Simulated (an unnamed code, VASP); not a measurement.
Two plane-wave programs on CaZr2N3

Contents of INCAR:

```
  PREC = Accurate
  ENCUT = 600
  EDIFF = 1E-6
  ISMEAR = 0
  SIGMA = 0.1
  LREAL = False
  LASPH = True
  NELM = 80
  ALGO = Normal
  ISIF = 3
  LWAVE = False
  LCHARG = False
  GGA = PE
  IBRION = 2
  NSW = 90
  EDIFFG = -0.04
```

KPOINTS

```
Automatic mesh
0
Gamma
  3 3 6
```

Contents of POSCAR:

```
CaZr2N3
1.0
    5.7741670930      0.0000000000      0.0000000000
   -2.8870835465      5.0005753882      0.0000000000
    0.0000000000      0.0000000000      2.9778472354
Ca Zr N
1 2 3
Direct
    0.0000000000      0.0000000000      0.0000000000
    0.3333333333      0.6666666667      0.0000000000
    0.6666666667      0.3333333333      0.0000000000
    0.5000000000      0.0000000000      0.5000000000
    0.5000000000      0.5000000000      0.5000000000
    0.0000000000      0.5000000000      0.5000000000
```

Input for the unnamed code:

```yaml
crystal:
  lattice:
    - [5.774167093, 0.0, 0.0]
    - [-2.8870835465, 5.0005753882, 0.0]
    - [0.0, 0.0, 2.9778472354]
  atoms:
    - { symbol: Ca, position: [0.0, 0.0, 0.0] }
    - { symbol: Zr, position: [0.3333333333, 0.6666666667, 0.0] }
    - { symbol: Zr, position: [0.6666666667, 0.3333333333, 0.0] }
    - { symbol: "N", position: [0.5, 0.0, 0.5] }
    - { symbol: "N", position: [0.5, 0.5, 0.5] }
    - { symbol: "N", position: [0.0, 0.5, 0.5] }
basis:
  ecutwfc: 420
kpoints:
  mp_grid: { grid: [3, 3, 6] }
hamiltonian:
  xc: pbe
scf:
  occupations: { method: gaussian, width: 0.1 }
  lower_state_search: "off"
output:
  forces: true
  stress: true
  eigenvalues: true
relax:
  adjacent_minimum: "off"
  f_tol: 0.04
  max_steps: 70
  cell: { stress_tol: 0.4 }
```

Change from the starting cell: species swapped into the SmAl3Pd2 type (P6/mmm, No. 191).

Alike in both runs: task relaxation of cell and atoms; functional PBE; k mesh 3 × 3 × 6; occupations gaussian, width 0.1 eV; no spin polarisation.

|  | VASP | unnamed code |
| --- | --- | --- |
| version | VASP 6.6.1 | unnamed code |
| potentials or method | VASP PAW PBE potentials, release 64 (Ca_sv, Zr_sv, N) | scalar-relativistic, plane waves, PAW |
| plane-wave cutoff (eV) | 600 | 420 |
| valence electrons in the cell | 49 | 49 |

|  | VASP | unnamed code | unnamed code less VASP |
| --- | --- | --- | --- |
| gap on the k mesh at the Fermi level, each at its own relaxed structure (eV) | none | none | - |
| relaxed volume (Å³/atom) | 14.31 | 14.33 | +0.018 |
| relaxed length of the cell vector where the two differ most in proportion (Å) | 5.781 | 5.784 | +0.0030 |

A gap of «none» marks a metal or a gap that the smearing closes.

The k mesh is coarse, so the values compare programs but aren't converged.

Cost of the runs:

|  | unnamed code | VASP |
| --- | --- | --- |
| wall time | 8.2 s | not given |
| run on | 1 thread | 1 core |
| processor | AMD EPYC 7R43 (Zen 3) | Intel Xeon 8259CL |
| launch command | `dft run input.yaml --threads 1 --pin off --max-ram 2560MiB --backend cpu --events-out ev --progress --plain --runs-dir out` | `mpirun -np 1 vasp_std > vasp.out` |

Each run was timed once on a shared host, so it is rough. The unnamed code's time covers its whole relaxation, of 4 steps. The unnamed code was a development build. These times show the scale of the cost.
